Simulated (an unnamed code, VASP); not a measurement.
## InP: VASP beside the unnamed code

File POSCAR:

```
InP
1.0
    0.0256418750      2.9305000000      2.9305000000
    2.9305000000      0.0256418750      2.9305000000
    2.9561418750      2.9561418750      0.0000000000
In P
1 1
Direct
    0.0000000000      0.0000000000      0.0000000000
    0.7500000000      0.7500000000      0.7500000000
```

INCAR.step1

```
ALGO = Normal
EDIFF = 1E-4
ENCUT = 520
GGA = PE
ISMEAR = 0
LASPH = True
LCHARG = False
LREAL = False
LWAVE = True
NBANDS = 16
NELM = 100
PREC = Accurate
SIGMA = 0.05
```

Contents of INCAR.step2:

```
ALGO = Normal
EDIFF = 1E-7
ENCUT = 520
ISIF = 2
ISMEAR = 0
ISTART = 1
LASPH = True
LCHARG = True
LELF = True
LMIXTAU = True
LREAL = False
LVHAR = True
LWAVE = False
METAGGA = R2SCAN
NBANDS = 16
NELM = 100
PREC = Accurate
SIGMA = 0.05
```

KPOINTS

```
k-points
0
Gamma
  8 8 8
```

Input for the unnamed code:

```yaml
crystal:
  lattice:
    - [0.025641875, 2.9305, 2.9305]
    - [2.9305, 0.025641875, 2.9305]
    - [2.956141875, 2.956141875, 0.0]
  atoms:
    - { symbol: In, position: [0.0, 0.0, 0.0] }
    - { symbol: P, position: [0.75, 0.75, 0.75] }
basis:
  ecutwfc: 500
kpoints:
  mp_grid: { grid: [8, 8, 8] }
hamiltonian:
  xc: r2scan
scf:
  occupations: { method: gaussian, width: 0.05 }
output:
  forces: true
  stress: true
  eigenvalues: true
```

Change from the starting cell: strain +0.0175 x Voigt [0, 0, 0, 0, 0, 1], atoms carried along.

Alike in both runs: task single point; functional r2SCAN; k mesh 8 × 8 × 8; occupations gaussian, width 0.05 eV; no spin polarisation.

```csv
,VASP,unnamed code
version,VASP 6.6.1,unnamed code
potentials or method,"VASP PAW PBE potentials, release 64 (In_d, P), cutoff 520 eV","scalar-relativistic, plane waves, PAW"
valence electrons in the cell,18,18
```

|  | VASP | unnamed code | unnamed code less VASP |
| --- | --- | --- | --- |
| gap on the k mesh at the Fermi level (eV) | 1.14 | 1.13 | -0.004 |
| least direct gap on the mesh (eV) | 1.14 | 1.13 | -0.004 |
| pressure (GPa) | 1.6 | 1.7 | +0.11 |
| traceless stress, the component that is largest in VASP (GPa) | -1.31 | -1.31 | -0.002 |
| rms of the force components (eV/Å) | 0.086 | 0.087 | +0.0015 |

VASP's potentials were made for PBE, not for r2SCAN. Atom by atom the forces differ by 0.001 eV/Å (rms over components).

Time and hardware:

|  | VASP | unnamed code |
| --- | --- | --- |
| wall time | not given | 21 s |
| run on | 1 core | 1 thread |
| processor | Intel Xeon Platinum 8259CL (Skylake/Cascade Lake) | AMD EPYC (Zen 3) |
| launch command | `mpirun -np 1 vasp_std > vasp.out` | `dft run input.yaml --threads 1 --pin off --max-ram 2560MiB --backend cpu --events-out ev --progress --plain --runs-dir out` |

Each run was timed once on a host shared with other jobs, which can slow it. A time includes anything else that the run computed. The unnamed code was a development build.
